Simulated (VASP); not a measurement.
# TiO2 (P4_2/mnm) in VASP: single point with LDA

Aim: the single point of TiO2 with LDA.

Everything below comes from runs of VASP 6.6.1. Logs are shortened: lines on timing, memory, paths and dates and some standing lists are left out, and cuts for length are marked.

## Step 1: The cell of the first run

The structure is tetragonal, space group P4_2/mnm (No. 136). Conventional cell: a = 4.600 Å, b = 4.600 Å, c = 2.959 Å, α = 90.00°, β = 90.00°, γ = 90.00°. Within 2.6 Å of Ti (site symmetry mmm) lie 6 O at 1.95 to 1.98 Å. O (site symmetry m2m) has 3 Ti at 1.95 to 1.98 Å and 1 O at 2.55 Å within 2.6 Å.

## Step 2: Single point, LDA

File INCAR:

```
  ALGO = Normal
  EDIFF = 1E-6
  ENCUT = 600
  GGA = CA
  GGA_COMPAT = F
  ISIF = 2
  ISMEAR = 0
  LASPH = T
  LCHARG = F
  LREAL = F
  LWAVE = F
  NBANDS = 33
  NELM = 120
  PREC = Accurate
  SIGMA = 0.1
```

File KPOINTS:

```
k-points
0
Gamma
  4 4 6
```

File POSCAR:

```
TiO2
1.0
    4.5998373200      0.0000000000      0.0000000000
    0.0000000000      4.5998373200      0.0000000000
    0.0000000000      0.0000000000      2.9592135600
Ti O
2 4
Direct
    0.5000000000      0.5000000000      0.0000000000
    0.0000000000      0.0000000000      0.5000000000
    0.6956786800      0.6956786800      0.5000000000
    0.8043213200      0.1956786800      0.0000000000
    0.1956786800      0.8043213200      0.0000000000
    0.3043213200      0.3043213200      0.5000000000
```

Potentials or basis: VASP PAW LDA potentials, release 64 (Ti_sv, O).

Command:

```console
$ cat potpaw_LDA.64/Ti_sv/POTCAR potpaw_LDA.64/O/POTCAR > POTCAR
$ mpirun -np 1 vasp_std > vasp.out
```

OUTCAR:

```text
EDIFF = 1E-6
   ENCUT = 600
   GGA = CA
   ISIF = 2
   ISMEAR = 0
   LASPH = T
   LREAL = F
   NELM = 120
   PREC = Accurate

 ion  position               nearest neighbor table
   1  0.500  0.500  0.000-   3 1.95   6 1.95   3 1.95   6 1.95   5 1.98   4 1.98
   2  0.000  0.000  0.500-   4 1.95   5 1.95   4 1.95   5 1.95   3 1.98   6 1.98
   3  0.696  0.696  0.500-   1 1.95   1 1.95   2 1.98
   4  0.804  0.196  0.000-   2 1.95   2 1.95   1 1.98
   5  0.196  0.804  0.000-   2 1.95   2 1.95   1 1.98
   6  0.304  0.304  0.500-   1 1.95   1 1.95   2 1.98

  LATTYP: Found a simple tetragonal cell.
 ALAT       =     4.5998373200
 C/A-ratio  =     0.6433300472

  Lattice vectors:

 A1 = (   4.5998373200,   0.0000000000,   0.0000000000)
 A2 = (   0.0000000000,   4.5998373200,   0.0000000000)
 A3 = (   0.0000000000,   0.0000000000,   2.9592135600)

Analysis of symmetry for initial positions (statically):
=====================================================================
 Subroutine PRICEL returns:
 Original cell was already a primitive cell.

 Routine SETGRP: Setting up the symmetry group for a
 simple tetragonal supercell.

 Subroutine GETGRP returns: Found 16 space group operations
 (whereof  8 operations were pure point group operations)
 out of a pool of 16 trial point group operations.

The static configuration has the point symmetry D_2h.
 The point group associated with its full space group is D_4h.

Analysis of symmetry for dynamics (positions and initial velocities):
=====================================================================
 Subroutine PRICEL returns:
 Original cell was already a primitive cell.

 Routine SETGRP: Setting up the symmetry group for a
 simple tetragonal supercell.

 Subroutine GETGRP returns: Found 16 space group operations
 (whereof  8 operations were pure point group operations)
 out of a pool of 16 trial point group operations.

The dynamic configuration has the point symmetry D_2h.
 The point group associated with its full space group is D_4h.

 Subroutine INISYM returns: Found 16 space group operations
 (whereof  8 operations are pure point group operations),
 and found     1 'primitive' translations

----------------------------------------------------------------------------------------

                                     Primitive cell

  volume of cell :      62.6125

  direct lattice vectors                    reciprocal lattice vectors
     4.599837320  0.000000000  0.000000000     0.217398993  0.000000000  0.000000000
     0.000000000  4.599837320  0.000000000     0.000000000  0.217398993  0.000000000
     0.000000000  0.000000000  2.959213560     0.000000000  0.000000000  0.337927622

  length of vectors
     4.599837320  4.599837320  2.959213560     0.217398993  0.217398993  0.337927622

  position of ions in fractional coordinates (direct lattice)
     0.500000000  0.500000000  0.000000000
     0.000000000  0.000000000  0.500000000
     0.695678680  0.695678680  0.500000000
     0.804321320  0.195678680  0.000000000
     0.195678680  0.804321320  0.000000000
     0.304321320  0.304321320  0.500000000

  ion indices of the primitive-cell ions
   primitive index   ion index
                 1           1
                 2           2
                 3           3
                 4           4
                 5           5
                 6           6

----------------------------------------------------------------------------------------

 KPOINTS: k-points

Automatic generation of k-mesh.
 Grid dimensions read from file:
 generate k-points for:    4    4    6

 Generating k-lattice:

  Cartesian coordinates                     Fractional coordinates (reciprocal lattice)
     0.054349748  0.000000000  0.000000000     0.250000000  0.000000000  0.000000000
     0.000000000  0.054349748  0.000000000     0.000000000  0.250000000  0.000000000
     0.000000000  0.000000000  0.056321270     0.000000000  0.000000000  0.166666667

  Length of vectors
     0.054349748  0.054349748  0.056321270

  Shift w.r.t. Gamma in fractional coordinates (k-lattice)
     0.000000000  0.000000000  0.000000000

 Subroutine IBZKPT returns following result:
 ===========================================

 Found     24 irreducible k-points:

 Following reciprocal coordinates:
            Coordinates               Weight
  0.000000  0.000000  0.000000      1.000000
  0.250000  0.000000  0.000000      4.000000
  0.500000  0.000000  0.000000      2.000000
  0.250000  0.250000  0.000000      4.000000
  0.500000  0.250000  0.000000      4.000000
  0.500000  0.500000  0.000000      1.000000
[... 16 lines left out ...]
  0.500000  0.250000  0.500000      4.000000
  0.500000  0.500000  0.500000      1.000000
   k-points           NKPTS =     24   k-points in BZ     NKDIM =     24   number of bands    NBANDS=     33
   number of dos      NEDOS =    301   number of ions     NIONS =      6
   total plane-waves  NPLWV =  38400
   dimension x,y,z NGX =    40 NGY =   40 NGZ =   24
   dimension x,y,z NGXF=    80 NGYF=   80 NGZF=   48
   ions per type =               2   4
   NGX,Y,Z   is equivalent  to a cutoff of  14.46, 14.46, 13.48 a.u.
   NGXF,Y,Z  is equivalent  to a cutoff of  28.91, 28.91, 26.97 a.u.
 SYSTEM =  unknown system
   PREC   = accura    normal or accurate (medium, high low for compatibility)
   ISTART =      0    job   : 0-new  1-cont  2-samecut
   ICHARG =      2    charge: 1-file 2-atom 10-const
   ISPIN  =      1    spin polarized calculation?
   LNONCOLLINEAR =      F non collinear calculations
   LSORBIT =      F    spin-orbit coupling
   LASPH  =      T    aspherical Exc in radial PAW
   ENCUT  =  600.0 eV  44.10 Ry    6.64 a.u.   9.19  9.19  5.91*2*pi/ulx,y,z
   NELM   =    120;   NELMIN=  2; NELMDL= -5     # of ELM steps
   EDIFF  = 0.1E-05   stopping-criterion for ELM
   LREAL  =      F    real-space projection
   EDIFFG = 0.1E-04   stopping-criterion for IOM
   NSW    =      0    number of steps for IOM
   IBRION =     -1    ionic relax: 0-MD 1-quasi-New 2-CG
   NFREE  =      0    steps in history (QN), initial steepest desc. (CG)
   ISIF   =      2    stress and relaxation
   ISYM   =      2    0-nonsym 1-usesym 2-fastsym
   POTIM  = 0.5000    time-step for ionic-motion
   TEBEG  =    0.0;   TEEND  =   0.0 temperature during run
   PSTRESS=    0.0 pullay stress
   NELECT =      48.0000    total number of electrons
   NUPDOWN=      -1.0000    fix difference up-down
   EMIN   =  10.00;   EMAX   =-10.00  energy-range for DOS
   EFERMI =   0.00;   METHOD = LEGACY
   ISMEAR =     0;   SIGMA  =   0.10  broadening in eV -4-tet -1-fermi 0-gaus
   EFERMI_NEDOS =   21; number of points for ismear=-14 and -15
   IALGO  =     38    algorithm
   IMIX   =      4    mixing-type and parameters
     AMIX     =   0.40;   BMIX     =  1.00
     AMIX_MAG =   1.60;   BMIX_MAG =  1.00
  volume/ion in A,a.u.               =      10.44        70.42
  Fermi-wavevector in a.u.,A,eV,Ry     =   1.498309  2.831394 30.544140  2.244931
  Thomas-Fermi vector in A             =   2.610085
   LORBIT       =      0    0 simple, 1 ext, 2 COOP (PROOUT), +10 PAW based schemes
   GGA     = CA    functional components
   LHFCALC =     F    Hartree Fock is set to
   AEXX    =    0.0000 exact exchange contribution
   IVDW    =     0    specifies the selected vdW correction
   LEPSILON=     F    determine dielectric tensor
   LRPA    =     F    only Hartree local field effects (RPA)
 non-spin polarized calculation
 Gauss-broadening in eV      SIGMA  =   0.10
  energy-cutoff  :      600.00
  volume of cell :       62.61
 maximum number of plane-waves:      2112
 NGX is ok and might be reduce to    40

 number of electron      47.9999987 magnetization

 Free energy of the ion-electron system (eV)
  ---------------------------------------------------
  ext. energy  EPLUGINS =         0.00000000
  ---------------------------------------------------
  free energy    TOTEN  =       -58.73949902 eV

  energy without entropy =      -58.73949902  energy(sigma->0) =      -58.73949902

 E-fermi :   5.0550     XC(G=0): -11.9775

 val. band max:        4.5311783388   @ k =   0.0000   0.0000   0.0000
 cond. band min:       6.2835990545   @ k =   0.0000   0.0000   0.0000
 fundamental gap:      1.7524207157
 Fermi energy:         5.0549673424

 k-point     1 :       0.0000    0.0000    0.0000
  band No.  band energies     occupation
      1     -51.6744      2.00000
      2     -51.6561      2.00000
      3     -28.3805      2.00000
      4     -28.3805      2.00000
      5     -28.2125      2.00000
      6     -28.2125      2.00000
[... 25 lines left out ...]
     32      11.1040      0.00000
     33      11.1279      0.00000

 k-point     2 :       0.2500    0.0000    0.0000
  band No.  band energies     occupation
      1     -51.6717      2.00000
      2     -51.6587      2.00000
      3     -28.3605      2.00000
      4     -28.3588      2.00000
      5     -28.2365      2.00000
      6     -28.2346      2.00000
[... 25 lines left out ...]
     32      10.9125      0.00000
     33      10.9478      0.00000

 k-point     3 :       0.5000    0.0000    0.0000
  band No.  band energies     occupation
      1     -51.6652      2.00000
      2     -51.6652      2.00000
      3     -28.3243      2.00000
      4     -28.3243      2.00000
      5     -28.2731      2.00000
      6     -28.2731      2.00000
[... 25 lines left out ...]
     32      10.6023      0.00000
     33      10.7400      0.00000

 k-point     4 :       0.2500    0.2500    0.0000
  band No.  band energies     occupation
      1     -51.6697      2.00000
      2     -51.6606      2.00000
      3     -28.3872      2.00000
      4     -28.3249      2.00000
      5     -28.2726      2.00000
      6     -28.2084      2.00000
[... 25 lines left out ...]
     32      10.7381      0.00000
     33      11.1107      0.00000

 k-point     5 :       0.5000    0.2500    0.0000
  band No.  band energies     occupation
      1     -51.6651      2.00000
      2     -51.6651      2.00000
      3     -28.3683      2.00000
      4     -28.3683      2.00000
      5     -28.2295      2.00000
      6     -28.2295      2.00000
[... 604 lines left out ...]
 k-point    22 :       0.2500    0.2500    0.5000
  band No.  band energies     occupation
      1     -51.6222      2.00000
      2     -51.6222      2.00000
      3     -28.6366      2.00000
      4     -28.6280      2.00000
      5     -28.2366      2.00000
      6     -28.2254      2.00000
[... 25 lines left out ...]
     32      10.3736      0.00000
     33      10.5325      0.00000

 k-point    23 :       0.5000    0.2500    0.5000
  band No.  band energies     occupation
      1     -51.6222      2.00000
      2     -51.6222      2.00000
      3     -28.6321      2.00000
      4     -28.6321      2.00000
      5     -28.2316      2.00000
      6     -28.2316      2.00000
[... 25 lines left out ...]
     32       9.7442      0.00000
     33      11.2751      0.00000

 k-point    24 :       0.5000    0.5000    0.5000
  band No.  band energies     occupation
      1     -51.6222      2.00000
      2     -51.6222      2.00000
      3     -28.6262      2.00000
      4     -28.6262      2.00000
      5     -28.2378      2.00000
      6     -28.2378      2.00000
[... 25 lines left out ...]
     32      10.4321      0.00000
     33      10.5183      0.00000

------------------------ aborting loop because EDIFF is reached ----------------------------------------

  FORCE on cell =-STRESS in cart. coord.  units (eV):
  Direction    XX          YY          ZZ          XY          YZ          ZX
  --------------------------------------------------------------------------------------
  -------------------------------------------------------------------------------------
  Total       -2.8460115     -2.8460115     -3.8730852      0.0000000      0.0000000      0.0000000
  in kB      -72.8259188    -72.8259188    -99.1074670      0.0000000      0.0000000      0.0000000
  external PRESSURE =     -81.5864348 kB  Pullay stress =       0.0000000 kB

 VOLUME and BASIS-vectors are now :
 -----------------------------------------------------------------------------
  energy-cutoff  :      600.00
  volume of cell :       62.61
      direct lattice vectors                 reciprocal lattice vectors
     4.599837320  0.000000000  0.000000000     0.217398993  0.000000000  0.000000000
     0.000000000  4.599837320  0.000000000     0.000000000  0.217398993  0.000000000
     0.000000000  0.000000000  2.959213560     0.000000000  0.000000000  0.337927622

 POSITION                                       TOTAL-FORCE (eV/Angst)
 -----------------------------------------------------------------------------------
      2.29992      2.29992      0.00000         0.000000      0.000000      0.000000
      0.00000      0.00000      1.47961         0.000000      0.000000      0.000000
      3.20001      3.20001      1.47961        -0.069848     -0.069848      0.000000
      3.69975      0.90009      0.00000         0.069848     -0.069848      0.000000
      0.90009      3.69975      0.00000        -0.069848      0.069848      0.000000
      1.39983      1.39983      1.47961         0.069848      0.069848     -0.000000
 -----------------------------------------------------------------------------------
    total drift:                                0.000000      0.000000     -0.000000

  FREE ENERGIE OF THE ION-ELECTRON SYSTEM (eV)
  ---------------------------------------------------
  free  energy   TOTEN  =       -58.7394990225 eV

  energy  without entropy=      -58.7394990225  energy(sigma->0) =      -58.73949902
```

It took 1.8 min on 1 thread of Intel Xeon 8481C, shared host; peak memory 0.18 GiB.

Results:

* Free energy: -58.7395 eV
* Pressure: -8.2 GPa
* Largest force: 0.099 eV/Å
* Band gap on the k mesh: 1.75 eV

Forces in eV/Å, atoms in the order of the input:
```
Ti   0.000  0.000  0.000
Ti   0.000  0.000  0.000
O   -0.070 -0.070  0.000
O    0.070 -0.070  0.000
O   -0.070  0.070  0.000
O    0.070  0.070  0.000
```

Stress tensor (GPa, compression positive):
```
-7.28  0.00  0.00
 0.00 -7.28  0.00
 0.00  0.00 -9.91
```

Caveat: the cell stands under tension.
